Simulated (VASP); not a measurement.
Ag2O: single point with PBEsol

The system is Ag2O.

```xyz
6
Lattice="4.7492 0.0000 0.0000 0.0000 4.7492 0.0000 0.0000 0.0000 4.7492" Properties=species:S:1:pos:R:3 pbc="T T T"
Ag    3.5619    1.1873    3.5619
Ag    3.5619    3.5619    1.1873
Ag    1.1873    3.5619    3.5619
Ag    1.1873    1.1873    1.1873
O     2.3746    2.3746    2.3746
O     0.0000    0.0000    0.0000
```

* Program: VASP 6.6.1
* Task: single point
* Functional: PBEsol
* Potentials or basis: VASP PAW PBE potentials, release 64 (Ag, O)
* Cutoff: 600 eV
* k mesh: 6 × 6 × 6
* Occupations: fermi-dirac, width 0.05 eV
* Spin: no spin polarisation

The pressure is -2.4 GPa. The band gap on the k mesh is zero (filled and empty bands touch).

Levels at points of the mesh, in eV from the Fermi level:
| k point | band 25 | band 26 | band 27 | band 28 | band 29 | band 30 | band 31 | band 32 |
| --- | --- | --- | --- | --- | --- | --- | --- | --- |
| (0.00, 0.00, 0.00) | -2.66 | -0.12 | -0.08 | -0.08 | -0.08 | 1.91 | 1.91 | 7.05 |
| (0.50, 0.00, 0.00) | -1.67 | -1.67 | -0.55 | -0.55 | 1.93 | 1.93 | 4.60 | 4.60 |
| (0.50, 0.50, 0.00) | -1.68 | -1.68 | -0.89 | -0.89 | 1.94 | 1.94 | 3.59 | 3.59 |
| (0.50, 0.50, 0.50) | -1.82 | -0.76 | -0.76 | -0.76 | 2.45 | 2.45 | 2.45 | 4.70 |

It took 2.4 min on 1 thread of AMD EPYC 7R43 64-Core Processor (Zen 3) (shared host), peak memory 0.23 GiB.

Caveat: the PAW data sets were made with another functional, which shifts forces and pressure a little.
